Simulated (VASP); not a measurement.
**Si6W: single point with PBEsol**

System: Si6W, a slab with vacuum.

```xyz
7
Lattice="3.8249 0.0000 0.0000 -1.9124 3.3125 0.0000 0.0000 0.0000 26.1211" Properties=species:S:1:pos:R:3 pbc="T T T"
Si    1.9124    1.1042    8.5000
Si    0.0000    2.2083    9.2968
Si    0.0000    2.2083   11.6622
Si    1.9124    1.1042   12.4243
Si    1.9124    1.1042   14.8176
Si    0.0000    2.2083   15.4882
W     0.0000    4.4166   17.0367
```

```yaml
Program: VASP 6.6.1
Task: single point
Functional: PBEsol
Potentials_or_basis: VASP PAW PBE potentials, release 64 (Si, W_sv)
Cutoff: 520 eV
k_mesh: 9 × 9 × 1
Occupations: gaussian, width 0.05 eV
Spin: collinear spin
Starting_moments: "[0.0, 0.0, 0.0, 0.0, 0.0, 0.0, 4.0] μB"
Dipole_correction: yes
Further_INCAR_settings: ALGO = Normal; EDIFF = 1e-06; NBANDS = 32
```

```
Largest force                                         : 3.402 eV/Å
Net moment                                            : -0.50 μB per cell
Site moments                                          : Si -0.18, -0.01, -0.04, -0.00 (each value once); W +0.10 μB
Valence electrons inside the program's atomic spheres : Si 1.65, 1.68, 1.69, 1.76, 1.67 (each value once); W 11.86
```

Forces in eV/Å, atoms in the order of the input:
```
Si   0.000  0.000  0.406
Si   0.000  0.000 -0.650
Si   0.000  0.000  0.095
Si   0.000  0.000  0.353
Si   0.000  0.000 -3.402
Si   0.000  0.000  3.160
W    0.000  0.000  0.039
```

Levels at points of the mesh, in eV from the Fermi level:
Spin up:
| k point | band 16 | band 17 | band 18 | band 19 | band 20 | band 21 | band 22 | band 23 |
| --- | --- | --- | --- | --- | --- | --- | --- | --- |
| (0.00, 0.00, 0.00) | -0.83 | -0.83 | -0.10 | -0.10 | 0.18 | 1.20 | 1.54 | 1.54 |
Spin down:
| k point | band 17 | band 18 | band 19 | band 20 | band 21 | band 22 |
| --- | --- | --- | --- | --- | --- | --- |
| (0.00, 0.00, 0.00) | -0.79 | -0.22 | -0.22 | -0.22 | 1.19 | 1.46 |

It took 21 min on 1 thread of Intel(R) Xeon(R) 6975P-C (Granite Rapids), with other jobs on the host, peak memory 0.61 GiB.

Caveat: a moment this small can come from the mesh or the smearing; the PAW data sets were made with another functional, which shifts forces and pressure a little; spin-orbit coupling is left out, which moves the levels of the heavy elements.
